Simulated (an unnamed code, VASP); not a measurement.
Two plane-wave programs on ScIn3As

```
CELL_PARAMETERS angstrom
5.01326 0.00000 0.00000
0.00000 5.01326 0.00000
0.00000 0.00000 5.50423
ATOMIC_POSITIONS crystal
Sc 0.50000 0.50000 0.00287
In 0.50000 0.00000 0.29208
In 0.00000 0.50000 0.29208
In 0.00000 0.00000 0.88029
As 0.50000 0.50000 0.52974
```

Alike in both runs: functional PBE; k mesh 4 × 4 × 3; occupations gaussian, width 0.2 eV; no spin polarisation.

The unnamed code relaxed the structure, and its values are those at the end. VASP's run is a single point on that final structure, the one shown.

|  | VASP | unnamed code |
| --- | --- | --- |
| version | VASP 6.6.1 | unnamed code |
| potentials or method | VASP PAW PBE potentials, release 64 (Sc_sv, In_d, As) | scalar-relativistic, plane waves, PAW |
| plane-wave cutoff (eV) | 520 | 420 |
| valence electrons in the cell | 55 | 65 |

```tsv
	VASP	unnamed code	unnamed code less VASP
gap on the k mesh at the Fermi level (eV)	none	none	-
pressure (GPa)	0.0	-0.1	-0.05
rms of the force components (eV/Å)	0.012	0.012	+0.0001
```

A gap of «none» marks a metal or a gap that the smearing closes. VASP's potentials hold 55 valence electrons a cell and the unnamed code's 65, so a difference there can come from the potentials and not from the codes.

The k mesh is coarse, so the values compare programs but aren't converged.

Run times:

|  | unnamed code | VASP |
| --- | --- | --- |
| wall time | 119 s | not given |
| run on | 1 thread | 1 core |
| processor | Intel Xeon at 2.5 GHz (Skylake/Cascade Lake) | virtual AMD Turin |
| launch command | `dft run input.yaml --threads 1 --pin off --max-ram 2560MiB --backend cpu --events-out ev --progress --plain --runs-dir out` | `mpirun -np 1 vasp_std > vasp.out` |

Each run was timed once on a host shared with other jobs, which can slow it. The unnamed code's time covers its whole relaxation, of 10 steps. The unnamed code was a development build. These times show the scale of the cost.
